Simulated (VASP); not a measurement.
A run of VASP 6.6.1 is set up as follows.

POSCAR

```
Be3CdSe4
1.0
    3.5618648447      0.0000000000      0.0000000000
    0.0000000000      5.2371778435      0.0000000000
    0.0000000000      0.0000000000      7.3061418796
Be Cd Se
3 1 4
Direct
    0.5000000000      0.5000000000      0.2672943784
    0.0000000000      0.0000000000      0.5000000000
    0.5000000000      0.5000000000      0.7327056216
    0.0000000000      0.0000000000      0.0000000000
    0.0000000000      0.5000000000      0.5000000000
    0.5000000000      0.0000000000      0.7158394936
    0.0000000000      0.5000000000      0.0000000000
    0.5000000000      0.0000000000      0.2841605064
```

INCAR.step1

```
SYSTEM = Be3CdSe4
PREC = Accurate ; ENCUT = 660
ISMEAR = -1 ; SIGMA = 0.03
LREAL = .False. ; LASPH = .True.
NELM = 120 ; NBANDS = 31
GGA = PE ; ALGO = Normal
EDIFF = 1E-5 ; LWAVE = .True.
LCHARG = .False. ; GGA_COMPAT = .False.
```

INCAR.step2

```
SYSTEM = Be3CdSe4
PREC = Accurate ; ENCUT = 660
EDIFF = 1E-6 ; ISMEAR = -1
SIGMA = 0.03 ; LREAL = .False.
LASPH = .True. ; NELM = 120
ALGO = Normal ; ISIF = 2
LWAVE = .False. ; LCHARG = .True.
METAGGA = R2SCAN ; LMIXTAU = .True.
LUSE_VDW = .True. ; IVDW_NL = 2
BPARAM = 11.95 ; CPARAM = 0.0093
LELF = .True. ; LVHAR = .True.
NBANDS = 31 ; ISTART = 1
GGA_COMPAT = .False.
```

KPOINTS

```
regular mesh
0
Gamma
  8 6 4
  0 0 0
```

Potentials or basis: VASP PAW PBE potentials, release 64 (Be, Cd, Se).

Command:

```sh
$ cat potpaw_PBE.64/Be/POTCAR potpaw_PBE.64/Cd/POTCAR potpaw_PBE.64/Se/POTCAR > POTCAR
$ cp INCAR.step1 INCAR
$ mpirun -np 1 vasp_std > vasp.out
$ cp INCAR.step2 INCAR
$ mpirun -np 1 vasp_std > vasp.out
```

(1) Estimate the pressure.

(2) What does it give for the largest force?

(3) Predict the band gap on the k mesh.

Answers

(1) 0.4 GPa.

(2) 0.054 eV/Å.

(3) 0.04 eV (least direct gap 0.47 eV).

Caveat: semilocal functionals underestimate gaps, and a narrow one can read as zero; the PAW data sets were made with another functional, which shifts forces and pressure a little.

Timing: the VASP run behind this (8 atoms in its input) took 15 min of wall time on one MPI rank of virtual AMD Turin. The host was shared, so the time is rough.
